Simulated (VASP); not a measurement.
Input of a VASP 6.6.1 run:

The input INCAR:

```
  PREC = Accurate
  ENCUT = 400
  EDIFF = 1E-6
  ISMEAR = 0
  SIGMA = 0.1
  LREAL = F
  LASPH = T
  NELM = 120
  ALGO = Normal
  ISIF = 2
  LWAVE = F
  LCHARG = T
  LDIPOL = T
  IDIPOL = 3
  DIPOL = 0.5 0.5 0.256
  GGA = PE
  IVDW = 12
  LELF = T
  LVHAR = T
  LVACPOTAV = T
  NBANDS = 56
  GGA_COMPAT = F
  NELMDL = -8
```

Contents of KPOINTS:

```
regular mesh
0
Gamma
  6 6 1
```

The input POSCAR:

```
PtS2
1.0
    6.8565724953     -0.0000000001      0.0000000000
   -3.4282862476      5.9379659639      0.0000000000
    0.0000000000      0.0000000000     21.1850140675
Pt S
4 8
Direct
    0.0000000000      0.0000000000      0.2557235514
    0.0000000000      0.5000000000      0.2557235514
    0.5000000000      0.0000000000      0.2557235514
    0.5000000000      0.5000000000      0.2557235514
    0.1666666667      0.3333333333      0.3226343889
    0.1666666667      0.8333333333      0.3226343889
    0.6666666667      0.3333333333      0.3226343889
    0.6666666667      0.8333333333      0.3226343889
    0.1666666667      0.3333333333      0.1888127139
    0.1666666667      0.8333333333      0.1888127139
    0.6666666667      0.3333333333      0.1888127139
    0.6666666667      0.8333333333      0.1888127139
```

Potentials or basis: VASP PAW PBE potentials, release 64 (Pt, S).

Launch:

```bash
$ cat potpaw_PBE.64/Pt/POTCAR potpaw_PBE.64/S/POTCAR > POTCAR
$ mpirun -np 1 vasp_std > vasp.out
```

Task: Predict the dispersion energy per atom.

Result: -0.284 eV.

Task: What does it give for the largest force?

Result: 0.061 eV/Å.

Task: What does it give for the band gap on the k mesh?

Result: Zero (bands 44 and 45 overlap by 0.64 eV).

Forces on the atoms (eV/Å):
```
Pt   0.000  0.000  0.000
Pt   0.000  0.000  0.000
Pt   0.000  0.000  0.000
Pt   0.000  0.000  0.000
S    0.000  0.000 -0.061
S    0.000  0.000 -0.061
S    0.000  0.000 -0.061
S    0.000  0.000 -0.061
S    0.000  0.000  0.061
S    0.000  0.000  0.061
S    0.000  0.000  0.061
S    0.000  0.000  0.061
```

Caveat: spin-orbit coupling is left out, which moves the levels of the heavy elements.

Timing: the PBE+D3(BJ) single point behind this (12 atoms in its input) took 15 min (wall time) on one MPI rank of Intel Xeon 8259CL. The host was shared with other jobs.
